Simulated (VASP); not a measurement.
A run of VASP 6.6.1:

File POSCAR:

```
TePtS
1.0
    3.7733890994      0.0000000000      0.0000000000
   -1.8866945497      3.2678508184      0.0000000000
    0.0000000000      0.0000000000     30.1057745008
Pt S Te
1 1 1
Direct
    0.0000000000      0.0000000000      0.3015163132
    0.3333333333      0.6666666667      0.3415035553
    0.6666666667      0.3333333333      0.2538180455
```

File INCAR.step1:

```
SYSTEM = TePtS
ALGO = Normal ; DIPOL = 0.5 0.5 0.299
EDIFF = 1E-5 ; ENCUT = 520
GGA = PE ; IDIPOL = 3
ISIF = 2 ; ISMEAR = 0
LASPH = .TRUE. ; LDIPOL = .TRUE.
LREAL = .FALSE. ; LWAVE = .TRUE.
NBANDS = 18 ; NELM = 60
PREC = Accurate ; SIGMA = 0.01
```

File INCAR.step2:

```
SYSTEM = TePtS
ALGO = Normal ; DIPOL = 0.5 0.5 0.299
EDIFF = 1E-6 ; ENCUT = 520
GGA = PE ; HFSCREEN = 0.2079
IDIPOL = 3 ; ISIF = 2
ISMEAR = 0 ; ISTART = 1
LASPH = .TRUE. ; LCHARG = .TRUE.
LDIPOL = .TRUE. ; LELF = .TRUE.
LHFCALC = .TRUE. ; LREAL = .FALSE.
LVACPOTAV = .TRUE. ; LVHAR = .TRUE.
LWAVE = .FALSE. ; NBANDS = 18
NELM = 60 ; PREC = Accurate
PRECFOCK = Normal ; SIGMA = 0.01
```

Contents of KPOINTS:

```
k-points
0
G
  6 6 1
  0 0 0
```

Potentials or basis: VASP PAW PBE potentials, release 64 (Pt, S, Te).

Run with:

```console
$ cat potpaw_PBE.64/Pt/POTCAR potpaw_PBE.64/S/POTCAR potpaw_PBE.64/Te/POTCAR > POTCAR
$ cp INCAR.step1 INCAR
$ mpirun -np 1 vasp_std > vasp.out
$ cp INCAR.step2 INCAR
$ mpirun -np 1 vasp_std > vasp.out
```

Hardware: 1 thread of Intel Xeon 8259CL (shared host).

**Question.** Estimate the wall time of this run.

**Answer.** Run time: 50 min on 1 thread of Intel Xeon 8259CL, with other jobs on the host, peak memory 0.67 GiB. Counts: k points 7.
